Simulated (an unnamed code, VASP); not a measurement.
Bi2Te3: VASP beside the unnamed code

Contents of INCAR:

```
PREC     = Accurate       # precision mode
ENCUT    = 520            # plane-wave cutoff, eV
EDIFF    = 1E-8           # SCF threshold, eV
ISMEAR   = -1             # smearing method
SIGMA    = 0.08           # smearing width, eV
LREAL    = False          # projectors in reciprocal space
LASPH    = True           # aspherical terms in the spheres
NELM     = 80             # most SCF steps
ALGO     = Normal         # electronic algorithm
ISIF     = 2              # what is computed and relaxed
LWAVE    = False          # write WAVECAR
LCHARG   = False          # write CHGCAR
GGA      = PE             # functional
LEFG     = True         
NBANDS   = 32             # bands
```

The input KPOINTS:

```
regular mesh
0
Gamma
  7 7 7
```

Contents of POSCAR:

```
Bi2Te3
1.0
    2.2075241642      1.2745146704     10.2329942799
   -2.2075241642      1.2745146704     10.2329942799
    0.0000000000     -2.5490293408     10.2329942799
Bi Te
2 3
Direct
    0.4000000000      0.4000000000      0.4000000000
    0.6000000000      0.6000000000      0.6000000000
    0.0000000000      0.0000000000      0.0000000000
    0.2095000000      0.2095000000      0.2095000000
    0.7905000000      0.7905000000      0.7905000000
```

Input for the unnamed code:

```yaml
crystal:
  lattice:
    - [2.2075241642, 1.2745146704, 10.2329942799]
    - [-2.2075241642, 1.2745146704, 10.2329942799]
    - [0.0, -2.5490293408, 10.2329942799]
  atoms:
    - { symbol: Bi, position: [0.4, 0.4, 0.4] }
    - { symbol: Bi, position: [0.6, 0.6, 0.6] }
    - { symbol: Te, position: [0.0, 0.0, 0.0] }
    - { symbol: Te, position: [0.2095, 0.2095, 0.2095] }
    - { symbol: Te, position: [0.7905, 0.7905, 0.7905] }
kpoints:
  mp_grid: { grid: [7, 7, 7] }
scf:
  occupations: { method: fermi_dirac, width: 0.08 }
hamiltonian:
  xc: pbe
  pseudopotentials: { kind: all_electron, datasets: crystal }
output:
  forces: true
  stress: true
  eigenvalues: true
  efg: { contact_densities: true }
```

Change from the starting cell: volume scaled by 1.02, crystal datasets.

Alike in both runs: task electric field gradients; functional PBE; k mesh 7 × 7 × 7; occupations fermi-dirac, width 0.08 eV; no spin polarisation.

|  | VASP | unnamed code |
| --- | --- | --- |
| version | VASP 6.6.1 | unnamed code |
| potentials or method | VASP PAW PBE potentials, release 64 (Bi_d, Te), cutoff 520 eV | all-electron PAW with datasets made for the crystal, scalar-relativistic |

|  | VASP | unnamed code | unnamed code less VASP |
| --- | --- | --- | --- |
| pressure (GPa) | 0.8 | 0.9 | +0.03 |
| traceless stress, the component that is largest in VASP (GPa) | -0.17 | -0.18 | -0.001 |
| rms of the force components (eV/Å) | 0.062 | 0.066 | +0.0047 |
| size of Vzz on the site where it differs most (V/Å²) | 94.1 | 98.4 | +4.29 |

Atom by atom the forces differ by 0.005 eV/Å (rms over components). The unnamed code ran all-electron here, and VASP with PAW potentials.

Neither program's run includes spin-orbit coupling.

Run times:

- unnamed code: 11 s of wall time on 2 threads of an Intel Xeon Platinum 8488C (Sapphire Rapids), started by `dft run input.yaml --threads 2 --pin off --max-ram 6144MiB --backend cpu --events-out ev --progress --plain --runs-dir out`.

Each time is that of a single run on a shared host, so it is rough. A time includes anything else that the run computed. The unnamed code was a development build.
